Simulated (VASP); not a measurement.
# NaI (P1) in VASP: notebook

The runs below take NaI through single point, with PBE.

All numbers are computed with VASP 6.6.1; they aren't measurements. Logs are shortened: lines on timing, memory, paths and dates and some standing lists are left out, and cuts for length are marked.

### Step 1. The cell of the first run

The typed cell holds 16 atoms: a = 9.195 Å, b = 9.195 Å, c = 9.195 Å, α = 60.00°, β = 60.00°, γ = 60.00°.

### Step 2. Single point, PBE

Input file INCAR:

```
  PREC = Accurate
  ENCUT = 520
  EDIFF = 1E-6
  ISMEAR = -1
  SIGMA = 0.05
  LREAL = Auto
  LASPH = True
  NELM = 100
  ALGO = Normal
  ISIF = 2
  LWAVE = False
  LCHARG = True
  GGA = PE
  LELF = True
  LVHAR = True
  NBANDS = 70
```

Input file KPOINTS:

```
Automatic mesh
0
Gamma
  1 1 1
```

Input file POSCAR:

```
NaI
1.0
    0.0000000000      6.5016870000      6.5016870000
    6.5016870000      0.0000000000      6.5016870000
    6.5016870000      6.5016870000      0.0000000000
Na I
8 8
Direct
   -0.0461726318      0.0339911780     -0.0035836853
    0.0516096822      0.0176646461      0.4514597519
    0.0488719312      0.4398627618     -0.0139579158
   -0.0355292403      0.4497294318      0.5208032931
    0.4770146579      0.0477875973     -0.0666903836
    0.4869351601      0.0224710910      0.4614802281
    0.4583964131      0.4850510337     -0.0612994750
    0.4158920600      0.5363377228      0.4102627518
    0.2240187816      0.2711603927      0.2444903915
    0.2816115264      0.2925010078      0.7015640710
    0.2133984610      0.8744576600      0.1794534249
    0.2501658416      0.7746758649      0.7153989418
    0.7335250067      0.2318705899      0.3197093308
    0.7542888484      0.2200121292      0.7633787969
    0.8048372676      0.7259500496      0.2525959801
    0.6857835513      0.6906592089      0.8064137815
```

Potentials or basis: VASP PAW PBE potentials, release 64 (Na_pv, I).

Launch:

```sh
$ cat potpaw_PBE.64/Na_pv/POTCAR potpaw_PBE.64/I/POTCAR > POTCAR
$ mpirun -np 1 vasp_gam > vasp.out
```

OUTCAR:

```text
PREC = Accurate
   ENCUT = 520
   EDIFF = 1E-6
   ISMEAR = -1
   LREAL = Auto
   LASPH = True
   NELM = 100
   ISIF = 2
   GGA = PE

 ion  position               nearest neighbor table
   1  0.954  0.034  0.996-  14 2.83  11 2.95  15 3.07
   2  0.052  0.018  0.451-   9 2.79  11 2.80  12 3.02  13 3.05
   3  0.049  0.440  0.986-   9 2.88  10 2.88
   4  0.964  0.450  0.521-  14 2.87  15 2.88   9 3.01
   5  0.477  0.048  0.933-  10 2.80  11 2.88  14 3.00
   6  0.487  0.022  0.461-  13 3.07   9 3.13  12 3.15
   7  0.458  0.485  0.939-  12 2.89  16 2.92  14 2.98   9 3.01
   8  0.416  0.536  0.410-  10 2.68  13 2.96  11 3.03
   9  0.224  0.271  0.244-   2 2.79   3 2.88   4 3.01   7 3.01   6 3.13
  10  0.282  0.293  0.702-   8 2.68   5 2.80   3 2.88
  11  0.213  0.874  0.179-   2 2.80   5 2.88   1 2.95   8 3.03
  12  0.250  0.775  0.715-   7 2.89   2 3.02   6 3.15
  13  0.734  0.232  0.320-   8 2.96   2 3.05   6 3.07
  14  0.754  0.220  0.763-   1 2.83   4 2.87   7 2.98   5 3.00
  15  0.805  0.726  0.253-   4 2.88   1 3.07
  16  0.686  0.691  0.806-   7 2.92

  LATTYP: Found a face centered cubic cell.
 ALAT       =    13.0033740000

  Lattice vectors:

 A1 = (   0.0000000000,   6.5016870000,   6.5016870000)
 A2 = (   6.5016870000,   0.0000000000,   6.5016870000)
 A3 = (   6.5016870000,   6.5016870000,   0.0000000000)

Analysis of symmetry for initial positions (statically):
=====================================================================
 Subroutine PRICEL returns:
 Original cell was already a primitive cell.

 Routine SETGRP: Setting up the symmetry group for a
 face centered cubic supercell.

 Subroutine GETGRP returns: Found  1 space group operations
 (whereof  1 operations were pure point group operations)
 out of a pool of 48 trial point group operations.

The static configuration has the point symmetry C_1 .

Analysis of symmetry for dynamics (positions and initial velocities):
=====================================================================
 Subroutine PRICEL returns:
 Original cell was already a primitive cell.

 Routine SETGRP: Setting up the symmetry group for a
 face centered cubic supercell.

 Subroutine GETGRP returns: Found  1 space group operations
 (whereof  1 operations were pure point group operations)
 out of a pool of 48 trial point group operations.

The dynamic configuration has the point symmetry C_1 .

[... 104 lines left out ...]
   EDIFFG = 0.1E-04   stopping-criterion for IOM
   NSW    =      0    number of steps for IOM
   IBRION =     -1    ionic relax: 0-MD 1-quasi-New 2-CG
   NFREE  =      0    steps in history (QN), initial steepest desc. (CG)
   ISIF   =      2    stress and relaxation
   ISYM   =      2    0-nonsym 1-usesym 2-fastsym
   POTIM  = 0.5000    time-step for ionic-motion
   TEBEG  =    0.0;   TEEND  =   0.0 temperature during run
   PSTRESS=    0.0 pullay stress
   NELECT =     112.0000    total number of electrons
   NUPDOWN=      -1.0000    fix difference up-down
   EMIN   =  10.00;   EMAX   =-10.00  energy-range for DOS
   EFERMI =   0.00;   METHOD = LEGACY
   ISMEAR =    -1;   SIGMA  =   0.05  broadening in eV -4-tet -1-fermi 0-gaus
   EFERMI_NEDOS =   21; number of points for ismear=-14 and -15
   IALGO  =     38    algorithm
   IMIX   =      4    mixing-type and parameters
     AMIX     =   0.40;   BMIX     =  1.00
     AMIX_MAG =   1.60;   BMIX_MAG =  1.00
  volume/ion in A,a.u.               =      34.35       231.84
  Fermi-wavevector in a.u.,A,eV,Ry     =   0.963337  1.820442 12.626446  0.928018
  Thomas-Fermi vector in A             =   2.092873
   LORBIT       =      0    0 simple, 1 ext, 2 COOP (PROOUT), +10 PAW based schemes
   GGA     = PE    functional components
   LHFCALC =     F    Hartree Fock is set to
   AEXX    =    0.0000 exact exchange contribution
   IVDW    =     0    specifies the selected vdW correction
   LEPSILON=     F    determine dielectric tensor
   LRPA    =     F    only Hartree local field effects (RPA)
 non-spin polarized calculation
  energy-cutoff  :      520.00
  volume of cell :      549.68
 maximum number of plane-waves:      7421
 NGX is ok and might be reduce to    70

 number of electron     112.0000012 magnetization

 Free energy of the ion-electron system (eV)
  ---------------------------------------------------
  ext. energy  EPLUGINS =         0.00000000
  ---------------------------------------------------
  free energy    TOTEN  =       -38.25817784 eV

  energy without entropy =      -38.25817784  energy(sigma->0) =      -38.25817784

 E-fermi :   2.4780     XC(G=0):  -7.4948

 val. band max:        1.2540676635   @ k =   0.0000   0.0000   0.0000
 cond. band min:       4.3178969399   @ k =   0.0000   0.0000   0.0000
 fundamental gap:      3.0638292764
 Fermi energy:         2.4780002904

 k-point     1 :       0.0000    0.0000    0.0000
  band No.  band energies     occupation
      1     -22.1130      2.00000
      2     -22.1097      2.00000
      3     -22.0947      2.00000
      4     -21.9416      2.00000
      5     -21.9341      2.00000
      6     -21.9246      2.00000
[... 60 lines left out ...]
     67       7.0508      0.00000
     68       7.7504      0.00000
 [bands above 68 left out]

------------------------ aborting loop because EDIFF is reached ----------------------------------------

  FORCE on cell =-STRESS in cart. coord.  units (eV):
  Direction    XX          YY          ZZ          XY          YZ          ZX
  --------------------------------------------------------------------------------------
  -------------------------------------------------------------------------------------
  Total       11.8856696     15.5598140     16.8847024      0.0920986     -1.4208728     -0.2976778
  in kB       34.6438434     45.3530830     49.2148111      0.2684451     -4.1414995     -0.8676585
  external PRESSURE =      43.0705792 kB  Pullay stress =       0.0000000 kB

 VOLUME and BASIS-vectors are now :
 -----------------------------------------------------------------------------
  energy-cutoff  :      520.00
  volume of cell :      549.68
      direct lattice vectors                 reciprocal lattice vectors
     0.000000000  6.501687000  6.501687000    -0.076903118  0.076903118  0.076903118
     6.501687000  0.000000000  6.501687000     0.076903118 -0.076903118  0.076903118
     6.501687000  6.501687000  0.000000000     0.076903118  0.076903118 -0.076903118

 POSITION                                       TOTAL-FORCE (eV/Angst)
 -----------------------------------------------------------------------------------
      6.69939     12.67987      6.42249        -0.006567      0.381587     -0.145213
      3.05010      3.27080      0.45040         0.530435      0.114274     -0.812750
      9.27079      6.72869      3.17760         0.659180     -0.708962     -0.185674
      6.31010      9.65679      9.19469         0.480247      0.108818      0.303021
      6.37879      9.16949      3.41210        -0.386486      0.755878      0.035534
      3.14650      6.16630      3.31200        -0.204800      0.409227     -0.077782
[... 8 lines left out ...]
      6.36220      6.87510      9.95270         0.006927     -0.379789      0.084868
      9.73350      9.70180      8.94920        -0.043246      0.270605      0.151721
 -----------------------------------------------------------------------------------
    total drift:                                0.002480      0.000845      0.002400

  FREE ENERGIE OF THE ION-ELECTRON SYSTEM (eV)
  ---------------------------------------------------
  free  energy   TOTEN  =       -38.2581778440 eV

  energy  without entropy=      -38.2581778439  energy(sigma->0) =      -38.25817784
```

OSZICAR:

```text
N       E                     dE             d eps       ncg     rms          rms(c)
DAV:   1     0.128960327994E+04    0.12896E+04   -0.54108E+04   148   0.162E+03
DAV:   2     0.138126101426E+03   -0.11515E+04   -0.11226E+04   164   0.411E+02
DAV:   3    -0.264779947616E+02   -0.16460E+03   -0.15912E+03   170   0.157E+02
DAV:   4    -0.390039063844E+02   -0.12526E+02   -0.12482E+02   152   0.366E+01
DAV:   5    -0.394725402364E+02   -0.46863E+00   -0.46843E+00   192   0.892E+00    0.573E+00
DAV:   6    -0.384250818477E+02    0.10475E+01   -0.13133E+00   152   0.365E+00    0.373E+00
DAV:   7    -0.382124321465E+02    0.21265E+00   -0.16585E+00   160   0.367E+00    0.217E+00
DAV:   8    -0.382513515733E+02   -0.38919E-01   -0.10809E-01   160   0.121E+00    0.837E-01
DAV:   9    -0.382552868848E+02   -0.39353E-02   -0.69755E-03   160   0.342E-01    0.560E-01
DAV:  10    -0.382577352375E+02   -0.24484E-02   -0.65872E-03   152   0.229E-01    0.158E-01
DAV:  11    -0.382581305377E+02   -0.39530E-03   -0.79573E-04   152   0.111E-01    0.177E-01
DAV:  12    -0.382581153410E+02    0.15197E-04   -0.35860E-04   160   0.448E-02    0.119E-01
DAV:  13    -0.382581821161E+02   -0.66775E-04   -0.20988E-04   152   0.458E-02    0.623E-02
DAV:  14    -0.382581706612E+02    0.11455E-04   -0.70227E-05   152   0.306E-02    0.435E-02
DAV:  15    -0.382581737528E+02   -0.30916E-05   -0.63208E-05   136   0.184E-02    0.308E-02
DAV:  16    -0.382581758261E+02   -0.20732E-05   -0.52295E-06   128   0.718E-03    0.154E-02
DAV:  17    -0.382581780678E+02   -0.22417E-05   -0.16886E-06   112   0.602E-03    0.183E-02
DAV:  18    -0.382581778440E+02    0.22376E-06   -0.84686E-07    96   0.376E-03
   1 F= -.38258178E+02 E0= -.38258178E+02  d E =-.644911E-10
```

stdout:

```text
POSCAR found type information on POSCAR NaI
 POSCAR found :  2 types and      16 ions
 scaLAPACK will be used
 LDA part: xc-table for (Slater+PW92), standard interpolation
 POSCAR, INCAR and KPOINTS ok, starting setup
 FFT: planning ... GRIDC
 FFT: planning ... GRID_SOFT
 FFT: planning ... GRID
 WAVECAR not read
 entering main loop
```

It took 4.3 min on 1 thread of Intel Xeon 8259CL, shared host; peak memory 0.64 GiB.

Results:

* Free energy: -38.2582 eV
* Pressure: 4.3 GPa
* Largest force: 1.220 eV/Å

Forces on the atoms (eV/Å):
```
Na  -0.007  0.382 -0.145
Na   0.530  0.114 -0.813
Na   0.659 -0.709 -0.186
Na   0.480  0.109  0.303
Na  -0.386  0.756  0.036
Na  -0.205  0.409 -0.078
Na   0.140  0.212  0.164
Na   0.067 -0.233  1.196
I   -0.053  0.410  0.745
I   -0.078 -0.577 -0.875
I   -0.516  0.040 -0.216
I   -0.098 -0.524 -0.059
I   -0.256 -0.174  0.075
I   -0.241 -0.105 -0.383
I    0.007 -0.380  0.085
I   -0.043  0.271  0.152
```

Caveat: the k points lie up to 0.84 Å⁻¹ apart, too coarse for converged energies, forces and pressures; spin-orbit coupling is left out, which moves the levels of the heavy elements; forces of over 1 eV/Å act on the atoms, so gaps and moduli don't describe the material at rest.

### Step 3. Single point, PBE

Input file INCAR:

```
SYSTEM = NaI
ALGO = Normal
EDIFF = 1E-6
ENCUT = 520
GGA = PE
ISIF = 2
ISMEAR = -1
LASPH = .True.
LCHARG = .True.
LELF = .True.
LREAL = Auto
LVHAR = .True.
LWAVE = .False.
NBANDS = 70
NELM = 60
PREC = Accurate
SIGMA = 0.05
```

Input file KPOINTS:

```
k-points
0
Gamma
  1 1 1
  0 0 0
```

Input file POSCAR:

```
NaI
1.0
    0.0000000000      6.5016870000      6.5016870000
    6.5016870000      0.0000000000      6.5016870000
    6.5016870000      6.5016870000      0.0000000000
Na I
8 8
Direct
   -0.0935757135      0.1124631192      0.0374210570
   -0.0436117580     -0.0751727975      0.5450508460
   -0.0273775099      0.5292626360      0.0962211807
   -0.0061445591      0.4090707535      0.5509108636
    0.4758457305      0.0884847271      0.0104126821
    0.4726696317     -0.0079440920      0.6477626499
    0.4769915870      0.5125362079     -0.1822065565
    0.4507368626      0.6256453133      0.4083171029
    0.2712449861      0.2902708174      0.2310092750
    0.2444211787      0.3654820664      0.6612668374
    0.1954185121      0.9311044964      0.1181462596
    0.2258106242      0.8423582987      0.6347352618
    0.7560499298      0.1911811504      0.3633672307
    0.7688927505      0.1807223264      0.8052064026
    0.7690004148      0.7727686676      0.2964615184
    0.6789699350      0.5706288230      0.9263057419
```

Potentials or basis: VASP PAW PBE potentials, release 64 (Na_pv, I).

Launch:

```sh
$ cat potpaw_PBE.64/Na_pv/POTCAR potpaw_PBE.64/I/POTCAR > POTCAR
$ mpirun -np 1 vasp_gam > vasp.out
```

It took 3.2 min on 1 thread of Intel Xeon 8259CL, shared host; peak memory 0.64 GiB.

The run converged. Its results:

| Item | Value |
| --- | --- |
| Free energy | -37.0642 eV |
| Pressure | 4.8 GPa |
| Largest force | 2.005 eV/Å |

Forces on the atoms (eV/Å):
```
Na   0.704 -0.432 -0.154
Na  -0.443  0.339 -0.682
Na  -0.399 -0.320 -0.204
Na   0.017 -0.725 -0.036
Na  -0.348 -0.179 -1.225
Na  -0.152 -0.028 -0.092
Na   0.382 -0.216 -0.257
Na  -0.688 -0.259  0.094
I    0.508 -0.121  0.386
I    0.524  0.725  0.422
I   -0.838  1.692  0.675
I    0.188  1.333  0.364
I    1.280 -1.221  0.080
I   -1.275 -0.738  0.299
I    0.169  0.148 -0.450
I    0.373  0.003  0.777
```

Stress tensor (GPa, compression positive):
```
 4.73 -0.42 -0.01
-0.42  6.18  0.77
-0.01  0.77  3.37
```

Levels at points of the mesh, in eV from the Fermi level:
```csv
k point,band 54,band 55,band 56,band 57,band 58,band 59
"(0.00, 0.00, 0.00)",-1.73,-1.67,-1.20,1.34,2.51,2.68
```

Caveat: the k points lie up to 0.84 Å⁻¹ apart, too coarse for converged energies, forces and pressures; spin-orbit coupling is left out, which moves the levels of the heavy elements; forces of over 1 eV/Å act on the atoms, so gaps and moduli don't describe the material at rest.
